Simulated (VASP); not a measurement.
# LiCl (Fm-3m) in VASP: notebook, part 2 of 2

VASP 6.6.1. Earlier steps stand in the parts before.

### 3 G0W0 quasiparticle levels, PBE

The input, POSCAR:

```
LiCl
1.0
    0.0000000000      2.5560252091      2.5560252091
    2.5560252091      0.0000000000      2.5560252091
    2.5560252091      2.5560252091      0.0000000000
Li Cl
1 1
Direct
    0.0000000000      0.0000000000      0.0000000000
    0.5000000000      0.5000000000      0.5000000000
```

The input, INCAR.step1:

```
PREC     = Accurate       # precision mode
ENCUT    = 500            # plane-wave cutoff, eV
EDIFF    = 1E-8           # SCF threshold, eV
ISMEAR   = 0              # smearing method
SIGMA    = 0.01           # smearing width, eV
LREAL    = F              # projectors in reciprocal space
LASPH    = T              # aspherical terms in the spheres
NELM     = 80             # most SCF steps
ALGO     = Normal         # electronic algorithm
LWAVE    = T              # write WAVECAR
LCHARG   = F              # write CHGCAR
GGA      = PE             # functional
```

The input, INCAR.step2:

```
PREC     = Accurate       # precision mode
ENCUT    = 500            # plane-wave cutoff, eV
EDIFF    = 1E-8           # SCF threshold, eV
ISMEAR   = 0              # smearing method
SIGMA    = 0.01           # smearing width, eV
LREAL    = F              # projectors in reciprocal space
LASPH    = T              # aspherical terms in the spheres
NELM     = 1              # most SCF steps
ALGO     = Exact          # electronic algorithm
LWAVE    = T              # write WAVECAR
LCHARG   = F              # write CHGCAR
GGA      = PE             # functional
NBANDS   = 48             # bands
LOPTICS  = T              # frequency-dependent dielectric function
ISTART   = 1
```

The input, INCAR.step3:

```
PREC     = Accurate       # precision mode
ENCUT    = 500            # plane-wave cutoff, eV
EDIFF    = 1E-8           # SCF threshold, eV
ISMEAR   = 0              # smearing method
SIGMA    = 0.01           # smearing width, eV
LREAL    = F              # projectors in reciprocal space
LASPH    = T              # aspherical terms in the spheres
ALGO     = EVGW0          # electronic algorithm
LWAVE    = F              # write WAVECAR
LCHARG   = F              # write CHGCAR
GGA      = PE             # functional
NELMGW   = 1            
NBANDS   = 48             # bands
ENCUTGW  = 150.0          # cutoff of the response function
NOMEGA   = 48             # frequency points
PRECFOCK = Fast         
ISTART   = 1            
NBANDSGW = 12
```

The input, KPOINTS:

```
regular mesh
0
Gamma
  6 6 6
```

Potentials or basis: VASP PAW PBE potentials, release 64 (Li_GW, Cl_GW).

Started as:

```
cat potpaw_PBE.64/Li_GW/POTCAR potpaw_PBE.64/Cl_GW/POTCAR > POTCAR
cp INCAR.step1 INCAR
mpirun -np 1 vasp_std > vasp.out
cp INCAR.step2 INCAR
mpirun -np 1 vasp_std > vasp.out
cp INCAR.step3 INCAR
mpirun -np 1 vasp_std > vasp.out
```

OUTCAR:

```text
PREC = Accurate
   ENCUT = 500
   EDIFF = 1E-8
   ISMEAR = 0
   LREAL = F
   LASPH = T
   GGA = PE
   NELMGW = 1
   ENCUTGW = 150.0
   PRECFOCK = Fast
   ISTART = 1

 ion  position               nearest neighbor table
   1  0.000  0.000  0.000-   2 2.56   2 2.56   2 2.56   2 2.56   2 2.56   2 2.56
   2  0.500  0.500  0.500-   1 2.56   1 2.56   1 2.56   1 2.56   1 2.56   1 2.56

  LATTYP: Found a face centered cubic cell.
 ALAT       =     5.1120504182

  Lattice vectors:

 A1 = (   0.0000000000,   2.5560252091,   2.5560252091)
 A2 = (   2.5560252091,   0.0000000000,   2.5560252091)
 A3 = (   2.5560252091,   2.5560252091,   0.0000000000)

Analysis of symmetry for initial positions (statically):
=====================================================================
 Subroutine PRICEL returns:
 Original cell was already a primitive cell.

 Routine SETGRP: Setting up the symmetry group for a
 face centered cubic supercell.

 Subroutine GETGRP returns: Found 48 space group operations
 (whereof 48 operations were pure point group operations)
 out of a pool of 48 trial point group operations.

The static configuration has the point symmetry O_h .

Analysis of symmetry for dynamics (positions and initial velocities):
=====================================================================
 Subroutine PRICEL returns:
 Original cell was already a primitive cell.

 Routine SETGRP: Setting up the symmetry group for a
 face centered cubic supercell.

 Subroutine GETGRP returns: Found 48 space group operations
 (whereof 48 operations were pure point group operations)
 out of a pool of 48 trial point group operations.

The dynamic configuration has the point symmetry O_h .

 Subroutine INISYM returns: Found 48 space group operations
 (whereof 48 operations are pure point group operations),
 and found     1 'primitive' translations

----------------------------------------------------------------------------------------

                                     Primitive cell

  volume of cell :      33.3984

  direct lattice vectors                    reciprocal lattice vectors
     0.000000000  2.556025209  2.556025209    -0.195616224  0.195616224  0.195616224
     2.556025209  0.000000000  2.556025209     0.195616224 -0.195616224  0.195616224
     2.556025209  2.556025209  0.000000000     0.195616224  0.195616224 -0.195616224

  length of vectors
     3.614765516  3.614765516  3.614765516     0.338817239  0.338817239  0.338817239

  position of ions in fractional coordinates (direct lattice)
     0.000000000  0.000000000  0.000000000
     0.500000000  0.500000000  0.500000000

  ion indices of the primitive-cell ions
   primitive index   ion index
                 1           1
                 2           2

----------------------------------------------------------------------------------------

 KPOINTS: regular mesh

Automatic generation of k-mesh.
 Grid dimensions read from file:
 generate k-points for:    6    6    6

 Generating k-lattice:

  Cartesian coordinates                     Fractional coordinates (reciprocal lattice)
    -0.032602704  0.032602704  0.032602704     0.166666667  0.000000000  0.000000000
     0.032602704 -0.032602704  0.032602704     0.000000000  0.166666667  0.000000000
     0.032602704  0.032602704 -0.032602704     0.000000000  0.000000000  0.166666667

  Length of vectors
     0.056469540  0.056469540  0.056469540

  Shift w.r.t. Gamma in fractional coordinates (k-lattice)
     0.000000000  0.000000000  0.000000000

 Subroutine IBZKPT returns following result:
 ===========================================

 Found     16 irreducible k-points:

 Following reciprocal coordinates:
            Coordinates               Weight
  0.000000  0.000000  0.000000      1.000000
  0.166667  0.000000  0.000000      8.000000
  0.333333  0.000000  0.000000      8.000000
  0.500000  0.000000  0.000000      4.000000
  0.166667  0.166667  0.000000      6.000000
  0.333333  0.166667  0.000000     24.000000
[... 8 lines left out ...]
 -0.333333  0.333333  0.166667     24.000000
 -0.333333  0.500000  0.166667     12.000000
   k-points           NKPTS =     16   k-points in BZ     NKDIM =    216   number of bands    NBANDS=     48
   number of dos      NEDOS =    301   number of ions     NIONS =      2
   total plane-waves  NPLWV =  21952
   dimension x,y,z NGX =    28 NGY =   28 NGZ =   28
   dimension x,y,z NGXF=    56 NGYF=   56 NGZF=   56
   ions per type =               1   1
   NGX,Y,Z   is equivalent  to a cutoff of  12.88, 12.88, 12.88 a.u.
   NGXF,Y,Z  is equivalent  to a cutoff of  25.75, 25.75, 25.75 a.u.
 SYSTEM =  unknown system
   PREC   = accura    normal or accurate (medium, high low for compatibility)
   ISTART =      1    job   : 0-new  1-cont  2-samecut
   ICHARG =      0    charge: 1-file 2-atom 10-const
   ISPIN  =      1    spin polarized calculation?
   LNONCOLLINEAR =      F non collinear calculations
   LSORBIT =      F    spin-orbit coupling
   LASPH  =      T    aspherical Exc in radial PAW
   ENCUT  =  500.0 eV  36.75 Ry    6.06 a.u.   6.59  6.59  6.59*2*pi/ulx,y,z
   NELM   =     60;   NELMIN=  2; NELMDL=  0     # of ELM steps
   EDIFF  = 0.1E-07   stopping-criterion for ELM
   LREAL  =      F    real-space projection
   EDIFFG = 0.1E-06   stopping-criterion for IOM
   NSW    =      0    number of steps for IOM
   IBRION =     -1    ionic relax: 0-MD 1-quasi-New 2-CG
   NFREE  =      0    steps in history (QN), initial steepest desc. (CG)
   ISIF   =      0    stress and relaxation
   ISYM   =      3    0-nonsym 1-usesym 2-fastsym
   POTIM  = 0.5000    time-step for ionic-motion
   TEBEG  =    0.0;   TEEND  =   0.0 temperature during run
   PSTRESS=    0.0 pullay stress
   NELECT =       8.0000    total number of electrons
   NUPDOWN=      -1.0000    fix difference up-down
   EMIN   =  10.00;   EMAX   =-10.00  energy-range for DOS
   EFERMI =   0.00;   METHOD = LEGACY
   ISMEAR =     0;   SIGMA  =   0.01  broadening in eV -4-tet -1-fermi 0-gaus
   EFERMI_NEDOS =   21; number of points for ismear=-14 and -15
   IALGO  =     38    algorithm
   IMIX   =      4    mixing-type and parameters
     AMIX     =   0.40;   BMIX     =  1.00
     AMIX_MAG =   1.60;   BMIX_MAG =  1.00
  volume/ion in A,a.u.               =      16.70       112.69
  Fermi-wavevector in a.u.,A,eV,Ry     =   1.016708  1.921300 14.064284  1.033696
  Thomas-Fermi vector in A             =   2.150067
   LORBIT       =      0    0 simple, 1 ext, 2 COOP (PROOUT), +10 PAW based schemes
   GGA     = PE    functional components
   LHFCALC =     T    Hartree Fock is set to
   PRECFOCK=fast      Normal, Fast or Accurate (Low or Medium for compatibility)
   ENCUT4O =  -1.0   cutoff for four orbital integrals eV
   NKREDX  =     1    reduce k-point grid by
   NKREDY  =     1    reduce k-point grid by
   NKREDZ  =     1    reduce k-point grid by
   AEXX    =    1.0000 exact exchange contribution
   HFSCREEN=    0.0000 screening length (either q_TF or 0.3 A-1)
   HFSCREENC=   0.0000 screening length for correlation (either q_TF or 0.3 A-1)
   ENCUTFOCK=  -1.0 apply spherical cutoff to Coloumb kernel
   IVDW    =     0    specifies the selected vdW correction
   LEPSILON=     F    determine dielectric tensor
   LRPA    =     F    only Hartree local field effects (RPA)
   LRPAFORCE           =     F    calculate RPA forces
   ENCUTGW             = 150.0    cutoff for response function in eV
   ENCUTGWSOFT         = 120.0    soft cutoff for Coulomb kernel in GW response function in eV
   ENCUTLF             =  -1.0    cutoff for local field effects
   NELMGW              =     1    number of iterations in solving QP/BSE equation
   NELMHF              =     1    number of iterations in the inner HF iteration
   NKREDLFX            =     1    NKREDLFY  =   1   NKREDLFZ  =   1
 non-spin polarized calculation
 Gauss-broadening in eV      SIGMA  =   0.01
  energy-cutoff  :      500.00
  volume of cell :       33.40
 maximum number of plane-waves:       869
 NGX is ok and might be reduce to    28
  NGX = 16; NGY = 16; NGZ = 16
   NGX = 13   NGY = 13   NGZ = 13
 maximum number of plane-waves:       150

 QP shifts <psi_nk| G(iteration)W_0 |psi_nk>: iteration 1
 for sc-GW calculations column KS-energies equals QP-energies in previous step
 and V_xc(KS)=  KS-energies - (<T + V_ion + V_H > + <T+V_H+V_ion>^1  + <V_x>^1)

 k-point   1 :       0.0000    0.0000    0.0000
  band No.  KS-energies  QP-energies   sigma(KS)   V_xc(KS)     V^pw_x(r,r')   Z            occupation Imag(sigma)

      1     -14.3303     -15.6112     -16.3818     -14.7361     -24.1366       0.7783       2.0000       1.6279
      2      -0.8844      -2.3377     -16.5804     -14.7574     -18.9240       0.7972       2.0000       0.0692
      3      -0.8844      -2.3377     -16.5804     -14.7574     -18.9240       0.7972       2.0000       0.0692
      4      -0.8844      -2.3377     -16.5804     -14.7574     -18.9240       0.7972       2.0000       0.0692
      5       5.4952       6.4438      -7.4796      -8.6108      -4.1705       0.8386       0.0000      -0.0699
      6      10.9119      12.3680      -7.8348      -9.5905      -4.2889       0.8293       0.0000      -0.0897
      7      10.9119      12.3680      -7.8348      -9.5905      -4.2889       0.8293       0.0000      -0.0897
      8      10.9119      12.3680      -7.8348      -9.5905      -4.2889       0.8293       0.0000      -0.0897
      9      13.4715      15.2994      -8.8420     -11.1129      -4.9027       0.8049       0.0000      -0.1314
     10      13.4715      15.2994      -8.8420     -11.1129      -4.9027       0.8049       0.0000      -0.1314
     11      13.7076      14.9301      -5.7461      -7.2872      -1.4347       0.7933       0.0000      -0.1625
     12      13.7076      14.9301      -5.7461      -7.2872      -1.4347       0.7933       0.0000      -0.1625
[... 228 lines left out ...]
      1     -13.4962     -14.4906     -16.8621     -15.5184     -24.6054       0.7401       2.0000       1.3784
      2      -3.4566      -5.2799     -14.7312     -12.4011     -17.4512       0.7825       2.0000       0.0995
      3      -2.5677      -4.2780     -15.2795     -13.1111     -17.8463       0.7888       2.0000       0.0857
      4      -1.9755      -3.6102     -15.7635     -13.6970     -18.2526       0.7911       2.0000       0.0788
      5       7.8132       9.1011      -7.1888      -8.7327      -3.8472       0.8342       0.0000      -0.0776
      6       8.4706       9.6673      -7.7897      -9.2251      -4.4692       0.8337       0.0000      -0.0781
      7      10.4328      11.9033      -7.2497      -9.0413      -3.5132       0.8208       0.0000      -0.1029
      8      10.5656      11.9839      -8.6771     -10.4274      -4.8816       0.8103       0.0000      -0.1086
      9      14.0954      15.4591      -7.0276      -8.7643      -2.6844       0.7852       0.0000      -0.1750
     10      16.1585      17.7754      -8.1457     -10.2162      -3.6116       0.7809       0.0000      -0.2446
     11      17.1478      19.3335     -10.1302     -12.9425      -5.4375       0.7772       0.0000      -0.2651
     12      17.8211      19.5652      -9.3301     -11.5737      -4.4287       0.7773       0.0000      -0.4246
```

Wall time 4.4 min (1 thread of Intel Xeon Platinum 8375C at 2.90GHz (Ice Lake), shared host); peak memory 0.39 GiB.

What came out:

```yaml
Band_gap_on_the_k_mesh_mean-field_level: 6.38 eV, direct
Quasiparticle_gap: 8.78 eV
Least_direct_quasiparticle_gap: 8.78 eV
```

Caveat: bands, screening cutoff and mesh are small and nothing is extrapolated, so the quasiparticle values aren't converged. A k mesh can miss the band edges.
